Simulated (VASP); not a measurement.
Write the native input for VASP 6.6.1 that does the following.

```yaml
Task: single point
Functional: r2SCAN
Potentials_or_basis: VASP PAW PBE potentials, release 64 (Zn, S)
Cutoff: 520 eV
k_mesh: 6 × 6 × 4
Occupations: gaussian, width 0.05 eV
Spin: no spin polarisation
Dipole_correction: no
Further_INCAR_settings: ALGO = Normal; EDIFF = 1e-06; NBANDS = 26
```

ZnS:

```
CELL_PARAMETERS angstrom
3.80672 0.00000 0.00000
-1.90336 3.29672 0.00000
0.00000 0.00000 6.24574
ATOMIC_POSITIONS crystal
Zn 0.27423 0.66667 0.96936
Zn 0.66667 0.33333 0.50539
S 0.33333 0.66667 0.37961
S 0.66667 0.33333 0.87961
```

This cell differs from its parent crystal: atom 1 (Zn) moved by (-0.225, -0.225) A along x and z.

These files were run (other wordings do the same):

POSCAR

```
ZnS
1.0
    3.8067217473      0.0000000000      0.0000000000
   -1.9033608736      3.2967177383      0.0000000000
    0.0000000000      0.0000000000      6.2457351521
Zn S
2 2
Direct
    0.2742273584      0.6666666667     -0.0306365113
    0.6666666667      0.3333333333      0.5053880710
    0.3333333333      0.6666666667      0.3796119290
    0.6666666667      0.3333333333      0.8796119290
```

INCAR.step1

```
SYSTEM = ZnS
  ALGO = Normal
  EDIFF = 1E-4
  ENCUT = 520
  GGA = PE
  ISMEAR = 0
  LASPH = .True.
  LCHARG = .False.
  LREAL = .False.
  LWAVE = .True.
  NBANDS = 26
  NELM = 60
  PREC = Accurate
  SIGMA = 0.05
```

INCAR.step2

```
SYSTEM = ZnS
  ALGO = Normal
  EDIFF = 1E-6
  ENCUT = 520
  ISIF = 2
  ISMEAR = 0
  ISTART = 1
  LASPH = .True.
  LCHARG = .True.
  LELF = .True.
  LMIXTAU = .True.
  LREAL = .False.
  LVHAR = .True.
  LWAVE = .False.
  METAGGA = R2SCAN
  NBANDS = 26
  NELM = 60
  PREC = Accurate
  SIGMA = 0.05
```

KPOINTS

```
k-points
0
Gamma
  6 6 4
  0 0 0
```

Potentials or basis: VASP PAW PBE potentials, release 64 (Zn, S).

Command:

```sh
$ cat potpaw_PBE.64/Zn/POTCAR potpaw_PBE.64/S/POTCAR > POTCAR
$ cp INCAR.step1 INCAR
$ mpirun -np 1 vasp_std > vasp.out
$ cp INCAR.step2 INCAR
$ mpirun -np 1 vasp_std > vasp.out
```

It gave:

```yaml
Pressure: 2.2 GPa
Largest_force: 2.757 eV/Å
Band_gap_on_the_k_mesh: 2.63 eV
```

Caveat: the cell differs from its parent crystal (atom 1 (Zn) moved by (-0.225, -0.225) A along x and z); the stress differs along the axes, from -1 to 5 GPa; the PAW data sets were made with another functional, which shifts forces and pressure a little.

Run time: 8.6 min on 1 thread of Oxide Virtual Turin-like Processor, with other jobs on the host, peak memory 0.25 GiB.
